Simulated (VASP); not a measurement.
MoS2, 6 atoms in the cell. The cell holds a slab with vacuum, 6 atoms: a = 3.154 Å, b = 3.154 Å, c = 23.770 Å, α = 90.00°, β = 90.00°, γ = 120.00°. 

| Property | Result |
| --- | --- |
| Program | VASP 6.6.1 |
| Task | single point |
| Functional | PBE |
| Dispersion | D3(BJ) |
| Potentials or basis | VASP PAW PBE potentials, release 64 (Mo_sv, S) |
| Cutoff | 400 eV |
| k mesh | 9 × 9 × 1 |
| Occupations | gaussian, width 0.05 eV |
| Spin | no spin polarisation |
| Dipole correction | yes |
| Further INCAR settings | ALGO = Normal; EDIFF = 1e-06; NBANDS = 35; NELMDL = -8 |

Potentials or basis: VASP PAW PBE potentials, release 64 (Mo_sv, S).

The run is started by

```sh
$ cat potpaw_PBE.64/Mo_sv/POTCAR potpaw_PBE.64/S/POTCAR > POTCAR
$ mpirun -np 1 vasp_std > vasp.out
```

Hardware: 1 thread of AMD EPYC 9R45 (Zen 5), on a shared host.

Q: How long does it take, and how much memory?

A: It took 2.7 min on 1 thread of AMD EPYC 9R45 (Zen 5) (shared host), peak memory 0.25 GiB. Counts: scf iterations 27, k points 12.
